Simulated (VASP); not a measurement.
# NaF (P6_3/mmc) in VASP: notebook, part 2 of 2

VASP 6.6.1. Earlier steps stand in the parts before.

## (3) Single point, PBE (16.13 Å³/atom)

This run uses another cell than the first one, of 16.13 Å³/atom.

Contents of INCAR:

```
SYSTEM = NaF
PREC     = Accurate       ! precision mode
ENCUT    = 520            ! plane-wave cutoff, eV
EDIFF    = 1E-6           ! SCF threshold, eV
ISMEAR   = 0              ! smearing method
SIGMA    = 0.01           ! smearing width, eV
LREAL    = .FALSE.        ! projectors in reciprocal space
LASPH    = .TRUE.         ! aspherical terms in the spheres
NELM     = 60             ! most SCF steps
ALGO     = Normal         ! electronic algorithm
ISIF     = 2              ! what is computed and relaxed
LWAVE    = .FALSE.        ! write WAVECAR
LCHARG   = .FALSE.        ! write CHGCAR
GGA      = PE             ! functional
NBANDS   = 22             ! bands
```

Contents of KPOINTS:

```
Automatic mesh
0
G
  6 6 4
  0 0 0
```

Contents of POSCAR:

```
NaF
1.0
    3.9810422367      0.0000000000      0.0000000000
   -1.9905211184      3.4476837106      0.0000000000
    0.0000000000      0.0000000000      4.7017053157
Na F
2 2
Direct
    0.3333333333      0.6666666667     -0.0624981074
    0.6666666667      0.3333333333      0.4375018926
    0.3333333333      0.6666666667      0.4374981074
    0.6666666667      0.3333333333      0.9374981074
```

Potentials or basis: VASP PAW PBE potentials, release 64 (Na_pv, F).

On the command line:

```sh
$ cat potpaw_PBE.64/Na_pv/POTCAR potpaw_PBE.64/F/POTCAR > POTCAR
$ mpirun -np 1 vasp_std > vasp.out
```

OUTCAR:

```text
SYSTEM = NaF
   PREC = Accurate
   ENCUT = 520
   EDIFF = 1E-6
   ISMEAR = 0
   LREAL = .FALSE.
   LASPH = .TRUE.
   NELM = 60
   ISIF = 2
   GGA = PE

 ion  position               nearest neighbor table
   1  0.333  0.667  0.938-   4 2.30   4 2.30   4 2.30
   2  0.667  0.333  0.438-   3 2.30   3 2.30   3 2.30
   3  0.333  0.667  0.437-   2 2.30   2 2.30   2 2.30
   4  0.667  0.333  0.937-   1 2.30   1 2.30   1 2.30

  LATTYP: Found a hexagonal cell.
 ALAT       =     3.9810422367
 C/A-ratio  =     1.1810237210

  Lattice vectors:

 A1 = (   3.9810422367,   0.0000000000,   0.0000000000)
 A2 = (  -1.9905211184,   3.4476837106,   0.0000000000)
 A3 = (   0.0000000000,   0.0000000000,   4.7017053157)

Analysis of symmetry for initial positions (statically):
=====================================================================
 Subroutine PRICEL returns:
 Original cell was already a primitive cell.

 Routine SETGRP: Setting up the symmetry group for a
 hexagonal supercell.

 Subroutine GETGRP returns: Found 24 space group operations
 (whereof  6 operations were pure point group operations)
 out of a pool of 24 trial point group operations.

The static configuration has the point symmetry C_3v.
 The point group associated with its full space group is D_6h.

Analysis of symmetry for dynamics (positions and initial velocities):
=====================================================================
 Subroutine PRICEL returns:
 Original cell was already a primitive cell.

 Routine SETGRP: Setting up the symmetry group for a
 hexagonal supercell.

 Subroutine GETGRP returns: Found 24 space group operations
 (whereof  6 operations were pure point group operations)
 out of a pool of 24 trial point group operations.

The dynamic configuration has the point symmetry C_3v.
 The point group associated with its full space group is D_6h.
[... 115 lines left out ...]
   EFERMI_NEDOS =   21; number of points for ismear=-14 and -15
   IALGO  =     38    algorithm
   IMIX   =      4    mixing-type and parameters
     AMIX     =   0.40;   BMIX     =  1.00
     AMIX_MAG =   1.60;   BMIX_MAG =  1.00
  volume/ion in A,a.u.               =      16.13       108.87
  Fermi-wavevector in a.u.,A,eV,Ry     =   1.239370  2.342070 20.899065  1.536038
  Thomas-Fermi vector in A             =   2.373856
   LORBIT       =      0    0 simple, 1 ext, 2 COOP (PROOUT), +10 PAW based schemes
   GGA     = PE    functional components
   LHFCALC =     F    Hartree Fock is set to
   AEXX    =    0.0000 exact exchange contribution
   IVDW    =     0    specifies the selected vdW correction
   LEPSILON=     F    determine dielectric tensor
   LRPA    =     F    only Hartree local field effects (RPA)
 non-spin polarized calculation
 Gauss-broadening in eV      SIGMA  =   0.01
  energy-cutoff  :      520.00
  volume of cell :       64.53
 maximum number of plane-waves:      1757
 NGX is ok and might be reduce to    30

 number of electron      28.0000005 magnetization

 Free energy of the ion-electron system (eV)
  ---------------------------------------------------
  ext. energy  EPLUGINS =         0.00000000
  ---------------------------------------------------
  free energy    TOTEN  =       -16.99137967 eV

  energy without entropy =      -16.99137967  energy(sigma->0) =      -16.99137967

 E-fermi :  -3.0413     XC(G=0):  -7.7767

 val. band max:       -3.1021240699   @ k =   0.0000   0.0000   0.0000
 cond. band min:       2.2892958788   @ k =   0.0000   0.0000   0.0000
 fundamental gap:      5.3914199487
 Fermi energy:        -3.0412514286

 k-point     1 :       0.0000    0.0000    0.0000
  band No.  band energies     occupation
      1     -22.4348      2.00000
      2     -22.4049      2.00000
      3     -22.4049      2.00000
      4     -22.3681      2.00000
      5     -22.3681      2.00000
      6     -22.3335      2.00000
[... 514 lines left out ...]
     21      16.1548      0.00000
     22      16.1548      0.00000

------------------------ aborting loop because EDIFF is reached ----------------------------------------

  FORCE on cell =-STRESS in cart. coord.  units (eV):
  Direction    XX          YY          ZZ          XY          YZ          ZX
  --------------------------------------------------------------------------------------
  -------------------------------------------------------------------------------------
  Total       -0.4078152     -0.4078152     -0.4740839      0.0000000      0.0000000      0.0000000
  in kB      -10.1249856    -10.1249856    -11.7702643      0.0000000      0.0000000      0.0000000
  external PRESSURE =     -10.6734118 kB  Pullay stress =       0.0000000 kB

 VOLUME and BASIS-vectors are now :
 -----------------------------------------------------------------------------
  energy-cutoff  :      520.00
  volume of cell :       64.53
      direct lattice vectors                 reciprocal lattice vectors
     3.981042237  0.000000000  0.000000000     0.251190503  0.145024904  0.000000000
    -1.990521118  3.447683711  0.000000000     0.000000000  0.290049808  0.000000000
     0.000000000  0.000000000  4.701705316     0.000000000  0.000000000  0.212688787

 POSITION                                       TOTAL-FORCE (eV/Angst)
 -----------------------------------------------------------------------------------
     -0.00000      2.29846      4.40786        -0.000000      0.000000     -0.000000
      1.99052      1.14923      2.05700         0.000000     -0.000000     -0.000000
     -0.00000      2.29846      2.05699        -0.000000      0.000000      0.000000
      1.99052      1.14923      4.40784         0.000000     -0.000000     -0.000000
 -----------------------------------------------------------------------------------
    total drift:                               -0.000000      0.000000      0.065103

  FREE ENERGIE OF THE ION-ELECTRON SYSTEM (eV)
  ---------------------------------------------------
  free  energy   TOTEN  =       -16.9913796686 eV

  energy  without entropy=      -16.9913796686  energy(sigma->0) =      -16.99137967
```

Run time: 13 s. Hardware: 1 thread of Intel Xeon 6975P-C (Granite Rapids), shared host; peak memory 0.17 GiB.

What came out:

* Free energy: -16.9914 eV
* Pressure: -1.1 GPa
* Band gap on the k mesh: 5.39 eV

Caveat: the structure was generated, so it needn't be the stable form of NaF.

## (4) Single point, PBE (16.60 Å³/atom)

This run uses another cell than the first one, of 16.60 Å³/atom.

Contents of INCAR:

```
SYSTEM = NaF
PREC     = Accurate       ! precision mode
ENCUT    = 520            ! plane-wave cutoff, eV
EDIFF    = 1E-7           ! SCF threshold, eV
ISMEAR   = 0              ! smearing method
SIGMA    = 0.01           ! smearing width, eV
LREAL    = .False.        ! projectors in reciprocal space
LASPH    = .True.         ! aspherical terms in the spheres
NELM     = 100            ! most SCF steps
ALGO     = Normal         ! electronic algorithm
ISIF     = 2              ! what is computed and relaxed
LWAVE    = .False.        ! write WAVECAR
LCHARG   = .False.        ! write CHGCAR
GGA      = PE             ! functional
NBANDS   = 22             ! bands
```

Contents of KPOINTS:

```
regular mesh
0
Gamma
  6 6 4
  0 0 0
```

Contents of POSCAR:

```
NaF
1.0
    4.0193238374      0.0000000000      0.0000000000
   -2.0096619187      3.4808365492      0.0000000000
    0.0000000000      0.0000000000      4.7469167942
Na F
2 2
Direct
    0.3333333333      0.6666666667     -0.0624981074
    0.6666666667      0.3333333333      0.4375018926
    0.3333333333      0.6666666667      0.4374981074
    0.6666666667      0.3333333333      0.9374981074
```

On the command line:

```sh
$ cat potpaw_PBE.64/Na_pv/POTCAR potpaw_PBE.64/F/POTCAR > POTCAR
$ mpirun -np 1 vasp_std > vasp.out
```

Wall time 14 s (1 thread of Intel Xeon 6975P-C (Granite Rapids), shared host); peak memory 0.18 GiB.

It converged, with:

```
Free energy            : -16.9757 eV
Pressure               : -2.0 GPa
Band gap on the k mesh : 5.30 eV
```

Stress tensor (GPa, compression positive):
```
-1.86  0.00  0.00
 0.00 -1.86  0.00
 0.00  0.00 -2.14
```

Levels at points of the mesh, in eV from the valence-band top:
```csv
k point,band 11,band 12,band 13,band 14,band 15,band 16,band 17,band 18
"(0.00, 0.00, 0.00)",-0.50,-0.23,-0.23,0.00,5.30,11.97,12.13,14.71
"(0.50, 0.00, 0.00)",-0.61,-0.53,-0.31,-0.14,8.41,9.51,12.38,13.98
"(0.00, 0.00, 0.50)",-0.37,-0.37,-0.37,-0.37,7.44,7.44,15.56,15.56
"(0.50, 0.00, 0.50)",-0.40,-0.40,-0.21,-0.21,9.43,9.43,11.43,11.43
```

Caveat: the structure was generated, so it needn't be the stable form of NaF.

## (5) Overview

| cell | gap on the mesh (eV) | pressure (GPa) |
| --- | --- | --- |
| a = 3.942, b = 3.942, c = 4.656 Å, angles 90.0, 90.0, 120.0°, 4 atoms | 5.48 | -0.1 |
| a = 3.981, b = 3.981, c = 4.702 Å, angles 90.0, 90.0, 120.0°, 4 atoms | 5.39 | -1.1 |
| a = 4.019, b = 4.019, c = 4.747 Å, angles 90.0, 90.0, 120.0°, 4 atoms | 5.30 | -2.0 |

Alike in all rows: task single point; level PBE; potentials or basis VASP PAW PBE potentials, release 64 (Na_pv, F); no spin polarisation; k mesh 6 × 6 × 4; cutoff (eV) 520; smearing gaussian 0.01 eV.

Caveats: the structure was generated, so it needn't be the stable form of NaF.

Total energies depend on the potentials used, so only differences within one code and one set of settings carry meaning.
